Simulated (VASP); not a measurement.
Write the native input for VASP 6.6.1 that does the following.

- Task: single point
- Functional: LDA
- Potentials or basis: VASP PAW LDA potentials, release 64 (Ga_d, O)
- Cutoff: 520 eV
- k mesh: 8 × 8 × 4
- Occupations: gaussian, width 0.01 eV
- Spin: no spin polarisation
- Dipole correction: no
- Further INCAR settings: ALGO = Normal; EDIFF = 1e-06; NBANDS = 55

The structure of Ga2O3 lies in POSCAR:

```
Ga2O3
1.0
    6.1402370000     -1.5237840000      0.0000000000
    6.1402370000      1.5237840000      0.0000000000
   -1.3841310000      0.0000000000      5.6503490000
Ga O
4 6
Direct
    0.3411620000      0.3411620000      0.6852700000
    0.6588380000      0.6588380000      0.3147300000
    0.9095260000      0.9095260000      0.2052140000
    0.0904740000      0.0904740000      0.7947860000
    0.5035310000      0.5035310000      0.7433360000
    0.4964690000      0.4964690000      0.2566640000
    0.8266290000      0.8266290000      0.4367700000
    0.1733710000      0.1733710000      0.5632300000
    0.1645050000      0.1645050000      0.1091540000
    0.8354950000      0.8354950000      0.8908460000
```

The input as run:

INCAR

```
SYSTEM = Ga2O3
PREC = Accurate ; ENCUT = 520
EDIFF = 1E-6 ; ISMEAR = 0
SIGMA = 0.01 ; LREAL = .FALSE.
LASPH = .TRUE. ; NELM = 80
ALGO = Normal ; ISIF = 2
LWAVE = .FALSE. ; LCHARG = .FALSE.
GGA = CA ; NBANDS = 55
KPAR = 2
```

KPOINTS

```
Automatic mesh
0
G
  8 8 4
  0 0 0
```

Potentials or basis: VASP PAW LDA potentials, release 64 (Ga_d, O).

The run is started by

```console
$ cat potpaw_LDA.64/Ga_d/POTCAR potpaw_LDA.64/O/POTCAR > POTCAR
$ mpirun -np 2 vasp_std > vasp.out
```

It gave:

| Property | Result |
| --- | --- |
| Pressure | -4.9 GPa |
| Largest force | 0.094 eV/Å |
| Band gap on the k mesh | 2.20 eV (least direct gap 2.23 eV) |

Caveat: the cell stands under tension.

It took 6.5 min on 2 MPI ranks on Intel(R) Xeon(R) Platinum 8259CL CPU @ 2.50GHz (Skylake/Cascade Lake), with other jobs on the host, peak memory 0.46 GiB a rank.
